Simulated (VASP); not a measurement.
# AlRu (Pm-3m) in VASP: notebook

Runs on AlRu. Level: LDA. Tasks: single point, relaxation of cell and atoms.

Program: VASP 6.6.1. These are calculated values, not measurements. Logs are shortened: lines on timing, memory, paths and dates and some standing lists are left out, and cuts for length are marked.

### 1 The cell of the first run

Symmetry: Pm-3m, No. 221, cubic system. Conventional cell: a = 2.975 Å, b = 2.975 Å, c = 2.975 Å, α = 90.00°, β = 90.00°, γ = 90.00°. Al (site symmetry m-3m) has 8 Ru at 2.58 Å and 6 Al at 2.98 Å within 3.4 Å. Within 3.4 Å of Ru (site symmetry m-3m) lie 8 Al at 2.58 Å and 6 Ru at 2.98 Å.

### 2 Single point, LDA (13.17 Å³/atom)

Contents of INCAR:

```
ALGO     = Normal         # electronic algorithm
EDIFF    = 1E-6           # SCF threshold, eV
ENCUT    = 520            # plane-wave cutoff, eV
GGA      = CA             # functional
ISIF     = 2              # what is computed and relaxed
ISMEAR   = -1             # smearing method
LASPH    = T              # aspherical terms in the spheres
LCHARG   = F              # write CHGCAR
LREAL    = F              # projectors in reciprocal space
LWAVE    = F              # write WAVECAR
NBANDS   = 16             # bands
NELM     = 100            # most SCF steps
PREC     = Accurate       # precision mode
SIGMA    = 0.15           # smearing width, eV
```

Contents of KPOINTS:

```
k-points
0
Gamma
  14 14 14
```

Contents of POSCAR:

```
AlRu
1.0
    2.9752309768      0.0000000000      0.0000000000
    0.0000000000      2.9752309768      0.0000000000
    0.0000000000      0.0000000000      2.9752309768
Al Ru
1 1
Direct
    0.0000000000      0.0000000000      0.0000000000
    0.5000000000      0.5000000000      0.5000000000
```

Potentials or basis: VASP PAW LDA potentials, release 64 (Al, Ru_pv).

On the command line:

```sh
$ cat potpaw_LDA.64/Al/POTCAR potpaw_LDA.64/Ru_pv/POTCAR > POTCAR
$ mpirun -np 1 vasp_std > vasp.out
```

OUTCAR:

```text
EDIFF = 1E-6
   ENCUT = 520
   GGA = CA
   ISIF = 2
   ISMEAR = -1
   LASPH = T
   LREAL = F
   NELM = 100
   PREC = Accurate

 ion  position               nearest neighbor table
   1  0.000  0.000  0.000-   2 2.58   2 2.58   2 2.58   2 2.58   2 2.58   2 2.58   2 2.58   2 2.58

   2  0.500  0.500  0.500-   1 2.58   1 2.58   1 2.58   1 2.58   1 2.58   1 2.58   1 2.58   1 2.58

  LATTYP: Found a simple cubic cell.
 ALAT       =     2.9752309768

  Lattice vectors:

 A1 = (   2.9752309768,   0.0000000000,   0.0000000000)
 A2 = (   0.0000000000,   2.9752309768,   0.0000000000)
 A3 = (   0.0000000000,   0.0000000000,   2.9752309768)

Analysis of symmetry for initial positions (statically):
=====================================================================
 Subroutine PRICEL returns:
 Original cell was already a primitive cell.

 Routine SETGRP: Setting up the symmetry group for a
 simple cubic supercell.

 Subroutine GETGRP returns: Found 48 space group operations
 (whereof 48 operations were pure point group operations)
 out of a pool of 48 trial point group operations.

The static configuration has the point symmetry O_h .

Analysis of symmetry for dynamics (positions and initial velocities):
=====================================================================
 Subroutine PRICEL returns:
 Original cell was already a primitive cell.

 Routine SETGRP: Setting up the symmetry group for a
 simple cubic supercell.

 Subroutine GETGRP returns: Found 48 space group operations
 (whereof 48 operations were pure point group operations)
 out of a pool of 48 trial point group operations.

The dynamic configuration has the point symmetry O_h .

 Subroutine INISYM returns: Found 48 space group operations
 (whereof 48 operations are pure point group operations),
 and found     1 'primitive' translations

----------------------------------------------------------------------------------------

                                     Primitive cell

  volume of cell :      26.3367

  direct lattice vectors                    reciprocal lattice vectors
     2.975230977  0.000000000  0.000000000     0.336108359  0.000000000  0.000000000
     0.000000000  2.975230977  0.000000000     0.000000000  0.336108359  0.000000000
[... 81 lines left out ...]
   LSORBIT =      F    spin-orbit coupling
   LASPH  =      T    aspherical Exc in radial PAW
   ENCUT  =  520.0 eV  38.22 Ry    6.18 a.u.   5.53  5.53  5.53*2*pi/ulx,y,z
   NELM   =    100;   NELMIN=  2; NELMDL= -5     # of ELM steps
   EDIFF  = 0.1E-05   stopping-criterion for ELM
   LREAL  =      F    real-space projection
   EDIFFG = 0.1E-04   stopping-criterion for IOM
   NSW    =      0    number of steps for IOM
   IBRION =     -1    ionic relax: 0-MD 1-quasi-New 2-CG
   NFREE  =      0    steps in history (QN), initial steepest desc. (CG)
   ISIF   =      2    stress and relaxation
   ISYM   =      2    0-nonsym 1-usesym 2-fastsym
   POTIM  = 0.5000    time-step for ionic-motion
   TEBEG  =    0.0;   TEEND  =   0.0 temperature during run
   PSTRESS=    0.0 pullay stress
   NELECT =      17.0000    total number of electrons
   NUPDOWN=      -1.0000    fix difference up-down
   EMIN   =  10.00;   EMAX   =-10.00  energy-range for DOS
   EFERMI =   0.00;   METHOD = LEGACY
   ISMEAR =    -1;   SIGMA  =   0.15  broadening in eV -4-tet -1-fermi 0-gaus
   EFERMI_NEDOS =   21; number of points for ismear=-14 and -15
   IALGO  =     38    algorithm
   IMIX   =      4    mixing-type and parameters
     AMIX     =   0.40;   BMIX     =  1.00
     AMIX_MAG =   1.60;   BMIX_MAG =  1.00
  volume/ion in A,a.u.               =      13.17        88.86
  Fermi-wavevector in a.u.,A,eV,Ry     =   1.414828  2.673638 27.235320  2.001740
  Thomas-Fermi vector in A             =   2.536330
   LORBIT       =      0    0 simple, 1 ext, 2 COOP (PROOUT), +10 PAW based schemes
   GGA     = CA    functional components
   LHFCALC =     F    Hartree Fock is set to
   AEXX    =    0.0000 exact exchange contribution
   IVDW    =     0    specifies the selected vdW correction
   LEPSILON=     F    determine dielectric tensor
   LRPA    =     F    only Hartree local field effects (RPA)
 non-spin polarized calculation
  energy-cutoff  :      520.00
  volume of cell :       26.34
 maximum number of plane-waves:       739
 NGX is ok and might be reduce to    24

 number of electron      16.9999996 magnetization

 Free energy of the ion-electron system (eV)
  ---------------------------------------------------
  ext. energy  EPLUGINS =         0.00000000
  ---------------------------------------------------
  free energy    TOTEN  =       -16.23082433 eV

  energy without entropy =      -16.11853189  energy(sigma->0) =      -16.17467811

 E-fermi :  10.7831     XC(G=0): -12.8776

 val. band max:       10.7680253419   @ k =   0.3571   0.1429   0.0000
 cond. band min:      10.7901029124   @ k =   0.0714   0.0714   0.0000
 fundamental gap:      0.0220775705
 Fermi energy:        10.7830592185

 k-point     1 :       0.0000    0.0000    0.0000
  band No.  band energies     occupation
      1     -30.8229      2.00000
      2     -30.8229      2.00000
      3     -30.8229      2.00000
      4       0.9924      2.00000
      5       7.0668      2.00000
      6       7.0668      2.00000
[... 433 lines left out ...]
      3     -30.7996      2.00000
      4       3.8721      2.00000
      5       6.7498      2.00000
      6       8.1280      2.00000
[... 8 lines left out ...]
     15      23.4009      0.00000
     16      25.1493      0.00000

 [... further k-points ...]

------------------------ aborting loop because EDIFF is reached ----------------------------------------

  FORCE on cell =-STRESS in cart. coord.  units (eV):
  Direction    XX          YY          ZZ          XY          YZ          ZX
  --------------------------------------------------------------------------------------
  -------------------------------------------------------------------------------------
  Total       -0.6277489     -0.6277489     -0.6277489     -0.0000000      0.0000000     -0.0000000
  in kB      -38.1886637    -38.1886637    -38.1886637     -0.0000000      0.0000000     -0.0000000
  external PRESSURE =     -38.1886637 kB  Pullay stress =       0.0000000 kB

 VOLUME and BASIS-vectors are now :
 -----------------------------------------------------------------------------
  energy-cutoff  :      520.00
  volume of cell :       26.34
      direct lattice vectors                 reciprocal lattice vectors
     2.975230977  0.000000000  0.000000000     0.336108359  0.000000000  0.000000000
     0.000000000  2.975230977  0.000000000     0.000000000  0.336108359  0.000000000
     0.000000000  0.000000000  2.975230977     0.000000000  0.000000000  0.336108359

 POSITION                                       TOTAL-FORCE (eV/Angst)
 -----------------------------------------------------------------------------------
      0.00000      0.00000      0.00000         0.000000      0.000000      0.000000
      1.48762      1.48762      1.48762         0.000000      0.000000      0.000000
 -----------------------------------------------------------------------------------
    total drift:                                0.000000     -0.000000     -0.000000

  FREE ENERGIE OF THE ION-ELECTRON SYSTEM (eV)
  ---------------------------------------------------
  free  energy   TOTEN  =       -16.2308243270 eV

  energy  without entropy=      -16.1185318908  energy(sigma->0) =      -16.17467811
```

Wall time 12 s (1 thread of Intel Xeon 6975P-C (Granite Rapids), shared host); peak memory 0.16 GiB.

Results:

| Quantity | Value |
| --- | --- |
| Free energy | -16.2308 eV |
| Pressure | -3.8 GPa |
| Band gap on the k mesh | zero (an odd number of electrons rules out a gap without spin polarisation) |

Caveat: the cell stands under tension.

### 3 Relaxation of cell and atoms, LDA

This run uses another cell than the first one, of 12.89 Å³/atom.

Contents of INCAR:

```
PREC     = Accurate       # precision mode
ENCUT    = 600            # plane-wave cutoff, eV
EDIFF    = 1E-7           # SCF threshold, eV
ISMEAR   = -1             # smearing method
SIGMA    = 0.15           # smearing width, eV
LREAL    = F              # projectors in reciprocal space
LASPH    = T              # aspherical terms in the spheres
NELM     = 80             # most SCF steps
ALGO     = Normal         # electronic algorithm
ISIF     = 3              # what is computed and relaxed
LWAVE    = F              # write WAVECAR
LCHARG   = F              # write CHGCAR
GGA      = CA             # functional
IBRION   = 2              # ionic algorithm
NSW      = 80             # ionic steps
EDIFFG   = -0.001         # ionic threshold
```

Contents of KPOINTS:

```
regular mesh
0
Gamma
  14 14 14
```

Contents of POSCAR:

```
AlRu
1.0
    2.9537571766      0.0000000000      0.0000000000
    0.0000000000      2.9537571766      0.0000000000
    0.0000000000      0.0000000000      2.9537571766
Al Ru
1 1
Direct
    0.0000000000      0.0000000000      0.0000000000
    0.5000000000      0.5000000000      0.5000000000
```

Potentials or basis: VASP PAW LDA potentials, release 64 (Al, Ru_pv).

On the command line:

```sh
$ cat potpaw_LDA.64/Al/POTCAR potpaw_LDA.64/Ru_pv/POTCAR > POTCAR
$ mpirun -np 1 vasp_std > vasp.out
```

Run time: 18 s. Hardware: 1 thread of Intel Xeon 6975P-C (Granite Rapids), shared host; peak memory 0.17 GiB.

Results (log left out):

```
Free energy                           : -16.2359 eV
Relaxed volume                        : 12.94 Å³/atom
Relaxed cell                          : a = 2.958 Å, b = 2.958 Å, c = 2.958 Å, α = 90.00°, β = 90.00°, γ = 90.00°
Space group after relaxing (to 0.1 Å) : Pm-3m (No. 221)
Energy gained by relaxing             : 0.2 meV/atom
Ionic steps                           : 3
Pressure after relaxing               : 0.0 GPa
Band gap on the k mesh                : zero (an odd number of electrons rules out a gap without spin polarisation)
```

The path:
| step | energy change (eV) | largest force (eV/Å) | pressure (GPa) | volume (Å³) |
| --- | --- | --- | --- | --- |
| 1 | 0.0000 | 0.0000 | 1.03 | 25.77 |
| 2 | 0.0007 | 0.0000 | -1.71 | 26.08 |
| 3 | -0.0004 | 0.0000 | 0.00 | 25.88 |

Final structure:
```
CELL_PARAMETERS angstrom
2.95812 0.00000 0.00000
0.00000 2.95812 0.00000
0.00000 0.00000 2.95812
ATOMIC_POSITIONS crystal
Al 0.00000 0.00000 0.00000
Ru 0.50000 0.50000 0.50000
```

Levels at points of the mesh, in eV from the Fermi level:
| k point | band 5 | band 6 | band 7 | band 8 | band 9 | band 10 | band 11 | band 12 |
| --- | --- | --- | --- | --- | --- | --- | --- | --- |
| (0.00, 0.00, 0.00) | -3.81 | -3.81 | 0.16 | 0.16 | 0.16 | 6.15 | 6.15 | 6.15 |
| (0.50, 0.00, 0.00) | -5.56 | -2.98 | -1.71 | -1.71 | 0.44 | 2.36 | 7.44 | 11.13 |
| (0.50, 0.50, 0.00) | -3.27 | -1.40 | -1.40 | -1.26 | -1.26 | 1.57 | 5.46 | 6.54 |
| (0.50, 0.50, 0.50) | -4.85 | -4.85 | 1.67 | 1.67 | 2.65 | 4.18 | 4.18 | 4.18 |

### 4 Single point, LDA

This run uses another cell than the first one, of 12.89 Å³/atom.

Contents of INCAR:

```
SYSTEM = AlRu
ALGO = Normal
EDIFF = 1E-6
ENCUT = 500
GGA = CA
GGA_COMPAT = .FALSE.
ISIF = 2
ISMEAR = 0
LASPH = .TRUE.
LCHARG = .TRUE.
LELF = .TRUE.
LREAL = .FALSE.
LVHAR = .TRUE.
LWAVE = .FALSE.
NBANDS = 16
NELM = 120
PREC = Accurate
SIGMA = 0.1
```

Contents of KPOINTS:

```
k-points
0
G
  6 6 6
  0 0 0
```

Contents of POSCAR:

```
AlRu
1.0
    2.9542402669      0.0000000000      0.0000000000
    0.0000000000      2.9542402669      0.0000000000
    0.0000000000      0.0000000000      2.9542402669
Al Ru
1 1
Direct
    0.0000000000      0.0000000000      0.0000000000
    0.5000000000      0.5000000000      0.5000000000
```

On the command line:

```sh
$ cat potpaw_LDA.64/Al/POTCAR potpaw_LDA.64/Ru_pv/POTCAR > POTCAR
$ mpirun -np 1 vasp_std > vasp.out
```

Run time: 9.6 s. Hardware: 1 thread of Intel Xeon 8481C, shared host; peak memory 0.13 GiB.

The run converged. Its results:

```yaml
Free_energy: -16.1889 eV
Pressure: 0.4 GPa
Band_gap_on_the_k_mesh: zero (an odd number of electrons rules out a gap without spin polarisation)
```

Levels at points of the mesh, in eV from the Fermi level:
```tsv
k point	band 5	band 6	band 7	band 8	band 9	band 10	band 11	band 12
(0.00, 0.00, 0.00)	-3.65	-3.65	0.32	0.32	0.32	6.34	6.34	6.34
(0.50, 0.00, 0.00)	-5.39	-2.81	-1.56	-1.56	0.59	2.56	7.61	11.32
(0.50, 0.50, 0.00)	-3.10	-1.22	-1.22	-1.11	-1.11	1.76	5.66	6.74
(0.50, 0.50, 0.50)	-4.71	-4.71	1.86	1.86	2.84	4.37	4.37	4.37
```

### 5 Overview

```tsv
task	cell	k mesh	cutoff (eV)	smearing	gap on the mesh (eV)	pressure (GPa)
single point	a = 2.975 Å, 2 atoms	14 × 14 × 14	520	fermi-dirac 0.15 eV	none	-3.8
relaxation of cell and atoms	relaxed from a = 2.954 Å, 2 atoms	14 × 14 × 14	600	fermi-dirac 0.15 eV	none	0.0
single point	a = 2.954 Å, 2 atoms	6 × 6 × 6	500	gaussian 0.1 eV	none	0.4
```

Alike in all rows: level LDA; potentials or basis VASP PAW LDA potentials, release 64 (Al, Ru_pv); no spin polarisation.

Caveats: the cell stands under tension (at least some runs).

Total energies depend on the potentials used, so only differences within one code and one set of settings carry meaning.

The gap in the log of VASP goes by the Fermi energy; the results here count the filled bands.